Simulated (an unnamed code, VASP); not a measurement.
# One calculation of ZnO, two programs

The input INCAR:

```
PREC = Accurate ; ENCUT = 520
EDIFF = 1E-6 ; ISMEAR = 0
SIGMA = 0.01 ; LREAL = False
LASPH = True ; NELM = 80
ALGO = Normal ; ISIF = 2
LWAVE = False ; LCHARG = True
GGA = CA ; LELF = True
LVHAR = True ; NBANDS = 26
```

The input KPOINTS:

```
Automatic mesh
0
Gamma
  9 9 6
```

Contents of POSCAR:

```
ZnO
1.0
    3.1873357838      0.0000000000      0.0000000000
   -1.5936678919      2.7603137592      0.0000000000
    0.0000000000      0.0000000000      5.1528329312
Zn O
2 2
Direct
    0.3333333333      0.6666666667     -0.0073299252
    0.6666666667      0.3333333333      0.4926700748
    0.3333333333      0.6666666667      0.3893299252
    0.6666666667      0.3333333333      0.8893299252
```

Input for the unnamed code:

```yaml
crystal:
  lattice:
    - [3.1873357838, 0.0, 0.0]
    - [-1.5936678919, 2.7603137592, 0.0]
    - [0.0, 0.0, 5.1528329312]
  atoms:
    - { symbol: Zn, position: [0.3333333333, 0.6666666667, -0.0073299252] }
    - { symbol: Zn, position: [0.6666666667, 0.3333333333, 0.4926700748] }
    - { symbol: O, position: [0.3333333333, 0.6666666667, 0.3893299252] }
    - { symbol: O, position: [0.6666666667, 0.3333333333, 0.8893299252] }
basis:
  ecutwfc: 420
  xc_grid: 2
kpoints:
  mp_grid: { grid: [9, 9, 6] }
hamiltonian:
  xc: lda
  pseudopotentials: { kind: paw, paw: { folder: soft_1 } }
scf:
  occupations: { method: fixed }
output:
  forces: true
  stress: true
  eigenvalues: true
  polarization: {}
```

Change from the starting cell: polar distortion scaled by 0.85.

Alike in both runs: task single point; functional LDA; k mesh 9 × 9 × 6; no spin polarisation.

|  | VASP | unnamed code |
| --- | --- | --- |
| version | VASP 6.6.1 | unnamed code |
| potentials or method | VASP PAW LDA potentials, release 64 (Zn, O), cutoff 520 eV | scalar-relativistic, plane waves, PAW |
| occupations | gaussian, width 0.01 eV | fixed |
| valence electrons in the cell | 36 | 36 |

```tsv
	VASP	unnamed code	unnamed code less VASP
gap on the k mesh at the Fermi level (eV)	0.81	0.80	-0.015
least direct gap on the mesh (eV)	0.81	0.80	-0.015
pressure (GPa)	1.8	0.7	-1.13
traceless stress, the component that is largest in VASP (GPa)	-5.73	-5.27	+0.451
rms of the force components (eV/Å)	0.300	0.283	-0.0174
```

LDA's correlation is that of Perdew and Zunger in VASP and of Perdew and Wang (1992) in the unnamed code. Atom by atom the forces differ by 0.017 eV/Å (rms over components).

Time and hardware:

- unnamed code: 2.1 s of wall time on 4 threads of an Intel Xeon 6975P-C (Granite Rapids), started by `dft run input.yaml --threads 4 --pin off --max-ram 10240MiB --backend cpu --events-out ev --progress --plain --runs-dir out`.

Each time is that of a single run on a host shared with other jobs, which can slow it. A time includes anything else that the run computed. The unnamed code was a development build. These times show the scale of the cost.
